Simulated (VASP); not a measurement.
Set up this calculation in VASP 6.6.1, as the native input.

- Task: single point
- Functional: revPBE
- Dispersion: D3(BJ)
- Potentials or basis: VASP PAW PBE potentials, release 64 (Pb_d)
- Cutoff: 500 eV
- k mesh: 6 × 6 × 6
- Occupations: gaussian, width 0.1 eV
- Spin: no spin polarisation
- Dipole correction: no
- Further INCAR settings: ALGO = Normal; EDIFF = 1e-06; NBANDS = 13

The structure of Pb lies in POSCAR:

```
Pb
1.0
    0.0000000000      2.4650000000      2.4650000000
    2.4650000000      0.0000000000      2.4650000000
    2.4650000000      2.4650000000      0.0000000000
Pb
1
Direct
    0.0000000000      0.0000000000      0.0000000000
```

The input as run:

INCAR

```
PREC = Accurate ; ENCUT = 500
EDIFF = 1E-6 ; ISMEAR = 0
SIGMA = 0.1 ; LREAL = F
LASPH = T ; NELM = 120
ALGO = Normal ; ISIF = 2
LWAVE = F ; LCHARG = F
GGA = RE ; IVDW = 12
NBANDS = 13 ; GGA_COMPAT = F
```

KPOINTS

```
Automatic mesh
0
Gamma
  6 6 6
```

Potentials or basis: VASP PAW PBE potentials, release 64 (Pb_d).

Launch:

```console
$ cat potpaw_PBE.64/Pb_d/POTCAR > POTCAR
$ mpirun -np 1 vasp_std > vasp.out
```

Results of the run:

The pressure is 1.0 GPa. The band gap on the k mesh is zero (bands 7 and 8 overlap by 9.11 eV). The dispersion energy per atom is -0.744 eV.

Caveat: the k points lie up to 0.37 Å⁻¹ apart, too coarse for converged energies and pressures of a metal; the PAW data sets were made with another functional, which shifts forces and pressure a little; spin-orbit coupling is left out, which moves the levels of the heavy elements.

Wall time 6.3 s on 1 thread of Intel Xeon 8481C, with other jobs on the host, peak memory 0.16 GiB.
